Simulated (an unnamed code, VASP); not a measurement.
**Two plane-wave programs on Co2PdO4**

```
O Co Pd
1.0
     2.84500    0.00000    0.00000
    -1.42250    2.46384    0.00000
     0.00000    0.00000   22.90952
O Co Pd
4 2 1
Direct
  0.00000 0.00000 0.32737
  0.66667 0.33333 0.41247
  0.66667 0.33333 0.58753
  0.33333 0.66667 0.67263
  0.33333 0.66667 0.36992
  0.00000 0.00000 0.63008
  0.66667 0.33333 0.50000
```

Alike in both runs: task single point; functional PBE; k mesh 11 × 11 × 1; occupations fermi-dirac, width 0.05 eV; collinear spin.

```csv
,VASP,unnamed code
version,VASP 6.6.1,unnamed code
potentials or method,"VASP PAW PBE potentials, release 64 (O, Co, Pd)",unnamed-code PAW
plane-wave cutoff (eV),520,420
valence electrons in the cell,52,76
```

VASP gave:

| Item | Value |
| --- | --- |
| gap on the k mesh at the Fermi level (eV) | none |
| rms of the force components (eV/Å) | 0.570 |
| net moment per atom (μB) | 0.14 |
| size of the moment on the site where the two differ most (μB) | 0.38 |
| work function, face that differs most (eV) | 7.72 |

**Question.** What did the unnamed code give for the same quantities?

**Answer.** gap on the k mesh at the Fermi level (eV): none; rms of the force components (eV/Å): 0.581; net moment per atom (μB): 0.14; size of the moment on the site where the two differ most (μB): 0.36; work function, face that differs most (eV): 7.66.

Site moments also hang on the region over which each program counts them. A gap of «none» marks a metal or a gap that the smearing closes. VASP's potentials hold 52 valence electrons a cell and the unnamed code's 76, so a difference there can come from the potentials and not from the codes.

How long it took:

|  | VASP | unnamed code |
| --- | --- | --- |
| wall time | not given | 13 s |
| run on | 1 core | 4 threads |
| processor | Intel Xeon Platinum 8259CL (Skylake/Cascade Lake) | Arm Neoverse V2 |
| launch command | `mpirun -np 1 vasp_std > vasp.out` | `dft run input.yaml --threads 4 --pin off --max-ram 11264MiB --backend cpu --events-out ev --progress --plain --runs-dir out` |

Each run was timed once on a shared host, so it is rough. A time includes anything else that the run computed. The unnamed code was a development build. These times show the scale of the cost.
